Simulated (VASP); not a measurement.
# Na2GaOsC6N6 (Fm-3m) in VASP: further runs, part 2 of 2

VASP 6.6.1. The steps go on from the part before.

## 3. Single point, PBE, collinear spin

This run uses another cell than the first one, of 16.11 Å³/atom.

INCAR

```
  PREC = Accurate
  ENCUT = 520
  EDIFF = 1E-6
  ISMEAR = 0
  SIGMA = 0.1
  LREAL = Auto
  LASPH = True
  NELM = 150
  ALGO = Normal
  ISIF = 2
  LWAVE = False
  LCHARG = False
  ISPIN = 2
  MAGMOM = 0 0 0 1 0 0 0 0 0 0 0 0 0 0 0 0
  LORBIT = 11
  LMAXMIX = 4
  GGA = PE
  NBANDS = 62
```

KPOINTS

```
regular mesh
0
Gamma
  4 4 4
```

POSCAR

```
Na2GaOsC6N6
1.0
    0.0000000000      5.0510000000      5.0510000000
    5.0510000000      0.0000000000      5.0510000000
    5.0510000000      5.0510000000      0.0000000000
Na Ga Os C N
2 1 1 6 6
Direct
    0.2500000000      0.2500000000      0.2500000000
    0.7500000000      0.7500000000      0.7500000000
    0.5000000000      0.5000000000      0.5000000000
    0.0000000000      0.0000000000      0.0000000000
    0.8123143900      0.1876856100      0.1876856100
    0.1876856100      0.8123143900      0.1876856100
    0.1876856100      0.1876856100      0.8123143900
    0.1876856100      0.8123143900      0.8123143900
    0.8123143900      0.1876856100      0.8123143900
    0.8123143900      0.8123143900      0.1876856100
    0.6964957400      0.3035042600      0.3035042600
    0.3035042600      0.6964957400      0.3035042600
    0.3035042600      0.3035042600      0.6964957400
    0.3035042600      0.6964957400      0.6964957400
    0.6964957400      0.3035042600      0.6964957400
    0.6964957400      0.6964957400      0.3035042600
```

Potentials or basis: VASP PAW PBE potentials, release 64 (Na_pv, Ga_d, Os, C, N).

The run is started by

```bash
$ cat potpaw_PBE.64/Na_pv/POTCAR potpaw_PBE.64/Ga_d/POTCAR potpaw_PBE.64/Os/POTCAR potpaw_PBE.64/C/POTCAR potpaw_PBE.64/N/POTCAR > POTCAR
$ mpirun -np 1 vasp_std > vasp.out
```

OUTCAR:

```text
PREC = Accurate
   ENCUT = 520
   EDIFF = 1E-6
   ISMEAR = 0
   LREAL = Auto
   LASPH = True
   NELM = 150
   ISIF = 2
   ISPIN = 2
   LORBIT = 11
   GGA = PE

 ion  position               nearest neighbor table
   1  0.250  0.250  0.250-
   2  0.750  0.750  0.750-
   3  0.500  0.500  0.500-  11 1.98  12 1.98  13 1.98  14 1.98  15 1.98  16 1.98
   4  0.000  0.000  0.000-   5 1.90   6 1.90   7 1.90   8 1.90   9 1.90  10 1.90
   5  0.812  0.188  0.188-  11 1.17   4 1.90
   6  0.188  0.812  0.188-  12 1.17   4 1.90
   7  0.188  0.188  0.812-  13 1.17   4 1.90
   8  0.188  0.812  0.812-  14 1.17   4 1.90
   9  0.812  0.188  0.812-  15 1.17   4 1.90
  10  0.812  0.812  0.188-  16 1.17   4 1.90
  11  0.696  0.304  0.304-   5 1.17   3 1.98
  12  0.304  0.696  0.304-   6 1.17   3 1.98
  13  0.304  0.304  0.696-   7 1.17   3 1.98
  14  0.304  0.696  0.696-   8 1.17   3 1.98
  15  0.696  0.304  0.696-   9 1.17   3 1.98
  16  0.696  0.696  0.304-  10 1.17   3 1.98

  LATTYP: Found a face centered cubic cell.
 ALAT       =    10.1020000000

  Lattice vectors:

 A1 = (   0.0000000000,   5.0510000000,   5.0510000000)
 A2 = (   5.0510000000,   0.0000000000,   5.0510000000)
 A3 = (   5.0510000000,   5.0510000000,   0.0000000000)

Analysis of symmetry for initial positions (statically):
=====================================================================
 Subroutine PRICEL returns:
 Original cell was already a primitive cell.

 Routine SETGRP: Setting up the symmetry group for a
 face centered cubic supercell.

 Subroutine GETGRP returns: Found 48 space group operations
 (whereof 48 operations were pure point group operations)
 out of a pool of 48 trial point group operations.

[... 199 lines left out ...]
 k-point     1 :       0.0000    0.0000    0.0000
  band No.  band energies     occupation
      1     -23.0031      1.00000
      2     -23.0031      1.00000
      3     -23.0031      1.00000
      4     -23.0027      1.00000
      5     -23.0027      1.00000
      6     -23.0027      1.00000
[... 461 lines left out ...]
     55       6.1790      0.00000
     56       6.6498      0.00000
 Fermi energy:         4.0957526916

 spin component 2

 k-point     1 :       0.0000    0.0000    0.0000
  band No.  band energies     occupation
      1     -23.0031      1.00000
      2     -23.0031      1.00000
      3     -23.0031      1.00000
      4     -23.0027      1.00000
      5     -23.0027      1.00000
      6     -23.0027      1.00000
[... 461 lines left out ...]
     55       6.1790      0.00000
     56       6.6498      0.00000
 [bands above 56 left out]

------------------------ aborting loop because EDIFF is reached ----------------------------------------

  FORCE on cell =-STRESS in cart. coord.  units (eV):
  Direction    XX          YY          ZZ          XY          YZ          ZX
  --------------------------------------------------------------------------------------
  -------------------------------------------------------------------------------------
  Total       20.7969059     20.7969059     20.7969059      0.0000000     -0.0000000      0.0000000
  in kB      129.2847225    129.2847225    129.2847225      0.0000000     -0.0000000      0.0000000
  external PRESSURE =     129.2847225 kB  Pullay stress =       0.0000000 kB

 VOLUME and BASIS-vectors are now :
 -----------------------------------------------------------------------------
  energy-cutoff  :      520.00
  volume of cell :      257.73
      direct lattice vectors                 reciprocal lattice vectors
     0.000000000  5.051000000  5.051000000    -0.098990299  0.098990299  0.098990299
     5.051000000  0.000000000  5.051000000     0.098990299 -0.098990299  0.098990299
     5.051000000  5.051000000  0.000000000     0.098990299  0.098990299 -0.098990299

 POSITION                                       TOTAL-FORCE (eV/Angst)
 -----------------------------------------------------------------------------------
      2.52550      2.52550      2.52550         0.000000     -0.000000     -0.000000
      7.57650      7.57650      7.57650         0.000000     -0.000000     -0.000000
      5.05100      5.05100      5.05100         0.000000     -0.000000     -0.000000
      0.00000      0.00000      0.00000         0.000000     -0.000000     -0.000000
      1.89600      5.05100      5.05100         2.630195     -0.000000     -0.000000
      5.05100      1.89600      5.05100         0.000000      2.630195     -0.000000
[... 8 lines left out ...]
      5.05100      7.03600      5.05100         0.000000     -0.509313     -0.000000
      5.05100      5.05100      7.03600         0.000000     -0.000000     -0.509313
 -----------------------------------------------------------------------------------
    total drift:                                0.000000      0.000000      0.000000

  FREE ENERGIE OF THE ION-ELECTRON SYSTEM (eV)
  ---------------------------------------------------
  free  energy   TOTEN  =      -118.9181680201 eV

  energy  without entropy=     -118.9041159053  energy(sigma->0) =     -118.91114196

 total charge

# of ion       s       p       d       tot
------------------------------------------
    1        0.065   5.946   0.000   6.011
    2        0.065   5.946   0.000   6.011
    3        0.630   0.799  10.293  11.722
    4        0.820   1.453   6.642   8.916
    5        0.968   1.678   0.000   2.646
    6        0.968   1.678   0.000   2.646
[... 8 lines left out ...]
   15        1.297   2.641   0.000   3.937
   16        1.297   2.641   0.000   3.937
--------------------------------------------------
tot         15.167  40.059  16.936  72.161

 magnetization (x)

# of ion       s       p       d       tot
------------------------------------------
    1       -0.000  -0.000   0.000  -0.000
    2       -0.000  -0.000   0.000  -0.000
    3       -0.000  -0.000  -0.000  -0.000
    4       -0.000   0.000  -0.000  -0.000
    5       -0.000  -0.000   0.000  -0.000
    6       -0.000  -0.000   0.000  -0.000
[... 8 lines left out ...]
   15        0.000   0.000   0.000   0.000
   16        0.000   0.000   0.000   0.000
--------------------------------------------------
tot          0.000  -0.000  -0.000  -0.000
```

Wall time 19 min (1 thread of Intel Xeon 8259CL, shared host); peak memory 0.62 GiB.

Results:

```yaml
Free_energy: -118.9182 eV
Pressure: 12.9 GPa
Largest_force: 2.630 eV/Å
Net_moment: 0.00 μB per cell
Valence_electrons_inside_the_program's_atomic_spheres: Na 6.01; Ga 11.72; Os 8.92; C 2.65; N 3.94
```

Forces on the atoms (eV/Å):
```
Na   0.000  0.000  0.000
Na   0.000  0.000  0.000
Ga   0.000  0.000  0.000
Os   0.000  0.000  0.000
C    2.630  0.000  0.000
C    0.000  2.630  0.000
C    0.000  0.000  2.630
C   -2.630  0.000  0.000
C    0.000 -2.630  0.000
C    0.000  0.000 -2.630
N    0.509  0.000  0.000
N    0.000  0.509  0.000
N    0.000  0.000  0.509
N   -0.509  0.000  0.000
N    0.000 -0.509  0.000
N    0.000  0.000 -0.509
```

Caveat: the cell stands under pressure; forces of over 1 eV/Å act on the atoms, so gaps and moduli don't describe the material at rest.
